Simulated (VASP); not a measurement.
Input of a VASP 6.6.1 run:

The input INCAR:

```
PREC = Accurate
ENCUT = 600
EDIFF = 1E-6
ISMEAR = 0
SIGMA = 0.05
LREAL = False
LASPH = True
NELM = 120
ALGO = Normal
ISIF = 2
LWAVE = False
LCHARG = False
GGA = PE
IVDW = 12
NBANDS = 20
GGA_COMPAT = False
```

File KPOINTS:

```
regular mesh
0
Gamma
  9 9 4
```

POSCAR

```
Al2O3
1.0
    2.8672039189      0.0000000000      0.0000000000
   -1.4336019595      2.4830714316      0.0000000000
    0.0000000000      0.0000000000      7.2962596973
Al O
2 3
Direct
    0.0000000000      0.0000000000      0.1907358529
    0.0000000000      0.0000000000      0.8092641471
    0.3333333333      0.6666666667      0.2909453217
    0.6666666667      0.3333333333      0.0000000000
    0.3333333333      0.6666666667      0.7090546783
```

Potentials or basis: VASP PAW PBE potentials, release 64 (Al, O).

Run with:

```console
$ cat potpaw_PBE.64/Al/POTCAR potpaw_PBE.64/O/POTCAR > POTCAR
$ mpirun -np 1 vasp_std > vasp.out
```

(1) Estimate the largest force.

(2) Predict the pressure.

(3) Predict the band gap on the k mesh.

Answers

(1) 0.913 eV/Å.

(2) -3.7 GPa.

(3) 4.31 eV (least direct gap 4.40 eV).

Caveat: the cell stands under tension.

The PBE+D3(BJ) single point behind this (5 atoms in its input) took 65 s on one MPI rank of Intel Xeon 8259CL. The host was shared, so the time is rough.
